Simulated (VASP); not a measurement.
**H3C2N: single point with PBE+D3(BJ)**

H3C2N:

```
CELL_PARAMETERS angstrom
8.05175 0.00000 0.00000
0.00000 8.05175 0.00000
0.00000 0.00000 8.05175
ATOMIC_POSITIONS crystal
C 0.71237 0.70434 0.24806
C 0.59984 0.57068 0.21338
C 0.23099 0.10805 0.96056
C 0.32723 0.02553 0.08522
C 0.64780 0.37933 0.81413
C 0.80042 0.41461 0.90687
C 0.13885 0.41372 0.35194
C 0.21533 0.35728 0.50339
C 0.64125 0.06935 0.51401
C 0.59936 0.96106 0.65671
C 0.21809 0.65979 0.85758
C 0.14293 0.69464 0.69766
N 0.48717 0.48274 0.18149
N 0.37488 0.96550 0.20758
N 0.91702 0.46103 0.97781
N 0.28507 0.32045 0.62244
N 0.56798 0.87482 0.77217
N 0.05214 0.72053 0.58885
H 0.74907 0.71880 0.38172
H 0.82472 0.67577 0.17405
H 0.66275 0.82695 0.21543
H 0.11905 0.16138 0.01949
H 0.28442 0.20897 0.88350
H 0.18216 0.01329 0.86774
H 0.60556 0.49153 0.75002
H 0.65372 0.27773 0.72533
H 0.56476 0.35031 0.91830
H 0.21568 0.36832 0.24644
H 0.01071 0.35771 0.35215
H 0.14021 0.55040 0.34308
H 0.58422 0.19445 0.52761
H 0.77676 0.09799 0.51235
H 0.59242 0.00561 0.41124
H 0.12273 0.67281 0.95578
H 0.23882 0.52761 0.86226
H 0.33030 0.73759 0.87846
```

| Property | Result |
| --- | --- |
| Program | VASP 6.6.1 |
| Task | single point |
| Functional | PBE |
| Dispersion | D3(BJ) |
| Potentials or basis | VASP PAW PBE potentials, release 64 (C, N, H) |
| Cutoff | 520 eV |
| k mesh | 1 × 1 × 1 |
| Occupations | fermi-dirac, width 0.05 eV |
| Spin | no spin polarisation |
| Dipole correction | no |
| Further INCAR settings | LREAL = Auto; ALGO = Normal; EDIFF = 1e-06; NBANDS = 72 |

| Quantity | Value |
| --- | --- |
| Pressure | -0.4 GPa |
| Largest force | 2.491 eV/Å |
| Band gap on the k mesh | 6.09 eV |
| Dispersion energy per atom | -0.045 eV |

Forces in eV/Å, atoms in the order of the input:
```
C    1.316  0.184  0.558
C   -2.238 -0.214 -0.004
C   -1.239 -0.336 -1.609
C   -0.389  0.529  0.338
C    0.392  0.255  1.105
C   -0.415  0.137 -1.313
C   -0.387 -0.742 -0.441
C   -0.296  0.915 -1.352
C    0.627  0.779  2.281
C   -0.112 -0.612  1.582
C    0.017  0.505  0.091
C   -0.426  0.037  1.166
N    1.421  0.421  0.240
N    0.632 -0.356  0.178
N    0.385 -0.200  0.518
N    0.855 -0.655  1.576
N    0.491  1.348 -1.932
N   -0.213  0.269 -0.950
H   -0.131 -0.584 -0.570
H    0.015  0.396  0.247
H   -0.309 -0.229 -0.464
H    0.161 -0.055  0.061
H    0.371 -0.463  0.431
H    0.450  0.682  0.651
H   -0.026  0.103  0.107
H    0.277 -0.089  0.261
H   -0.643 -0.123 -0.389
H   -0.451 -0.011  0.290
H    0.630  0.650 -0.449
H   -0.307 -0.258  0.258
H   -0.371 -0.647 -0.186
H   -0.372 -0.669 -0.243
H   -0.360 -0.357 -1.758
H    0.219  0.492 -0.259
H    0.747 -0.549 -0.061
H   -0.319 -0.553  0.042
```

Stress tensor (GPa, compression positive):
```
-0.13 -0.99  0.86
-0.99 -0.97  0.48
 0.86  0.48  0.01
```

Levels at points of the mesh, in eV from the valence-band top:
```tsv
k point	band 46	band 47	band 48	band 49	band 50	band 51
(0.00, 0.00, 0.00)	-0.18	-0.14	0.00	6.09	6.56	6.64
```

Run time: 64 s on 1 thread of Intel Xeon 8481C, on a shared host, peak memory 0.47 GiB.

Caveat: the k points lie up to 0.78 Å⁻¹ apart; the atoms stand as in a frame of molecular dynamics.
